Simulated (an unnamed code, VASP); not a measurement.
InPbN: VASP beside the unnamed code

INCAR

```
PREC = Accurate
ENCUT = 600
EDIFF = 1E-7
ISMEAR = 0
SIGMA = 0.1
LREAL = F
LASPH = T
NELM = 60
ALGO = Normal
ISIF = 3
LWAVE = F
LCHARG = F
GGA = PE
IBRION = 2
NSW = 90
EDIFFG = -0.04
```

The input KPOINTS:

```
regular mesh
0
Gamma
  4 4 4
```

POSCAR

```
InPbN
1.0
    4.0226084068      0.0000000000      0.0000000000
    0.0000000000      4.0226084068      0.0000000000
    0.0000000000      0.0000000000      6.9400400547
In Pb N
2 2 2
Direct
    0.5000000000      0.0000000000      0.2305000000
    0.0000000000      0.5000000000      0.7695000000
    0.5000000000      0.0000000000      0.6480000000
    0.0000000000      0.5000000000      0.3520000000
    0.0000000000      0.0000000000      0.0000000000
    0.5000000000      0.5000000000      0.0000000000
```

Input for the unnamed code:

```yaml
crystal:
  lattice:
    - [4.0226084068, 0.0, 0.0]
    - [0.0, 4.0226084068, 0.0]
    - [0.0, 0.0, 6.9400400547]
  atoms:
    - { symbol: In, position: [0.5, 0.0, 0.2305] }
    - { symbol: In, position: [0.0, 0.5, 0.7695] }
    - { symbol: Pb, position: [0.5, 0.0, 0.648] }
    - { symbol: Pb, position: [0.0, 0.5, 0.352] }
    - { symbol: "N", position: [0.0, 0.0, 0.0] }
    - { symbol: "N", position: [0.5, 0.5, 0.0] }
basis:
  ecutwfc: 420
kpoints:
  mp_grid: { grid: [4, 4, 4] }
hamiltonian:
  xc: pbe
scf:
  occupations: { method: gaussian, width: 0.1 }
  lower_state_search: "off"
output:
  forces: true
  stress: true
  eigenvalues: true
relax:
  adjacent_minimum: "off"
  f_tol: 0.04
  max_steps: 70
  cell: { stress_tol: 0.4 }
```

Alike in both runs: task relaxation of cell and atoms; functional PBE; k mesh 4 × 4 × 4; occupations gaussian, width 0.1 eV; no spin polarisation.

|  | VASP | unnamed code |
| --- | --- | --- |
| version | VASP 6.6.1 | unnamed code |
| potentials or method | VASP PAW PBE potentials, release 64 (In_d, Pb_d, N), cutoff 600 eV | scalar-relativistic, plane waves, PAW |
| valence electrons in the cell | 64 | 64 |

```tsv
	VASP	unnamed code	unnamed code less VASP
gap on the k mesh at the Fermi level, each at its own relaxed structure (eV)	none	none	-
relaxed volume (Å³/atom)	21.91	21.84	-0.073
relaxed cell length with the largest relative difference (Å)	4.197	4.186	-0.0113
```

A gap of «none» marks a metal or a gap that the smearing closes.

The k mesh is coarse, so the values compare programs but aren't converged. Neither program's run includes spin-orbit coupling. Noted on VASP's run: the volume moved by over 15 %.

Run times:

|  | VASP | unnamed code |
| --- | --- | --- |
| wall time | not given | 81 s |
| run on | 1 core | 1 thread |
| processor | Intel Xeon Platinum 8488C (Sapphire Rapids) | Arm Neoverse V1 |
| launch command | `mpirun -np 1 vasp_std > vasp.out` | `dft run input.yaml --threads 1 --pin off --max-ram 2560MiB --backend cpu --events-out ev --progress --plain --runs-dir out` |

Each run was timed once on a shared host, so it is rough. The unnamed code's time covers its whole relaxation, of 12 steps. The unnamed code was a development build.
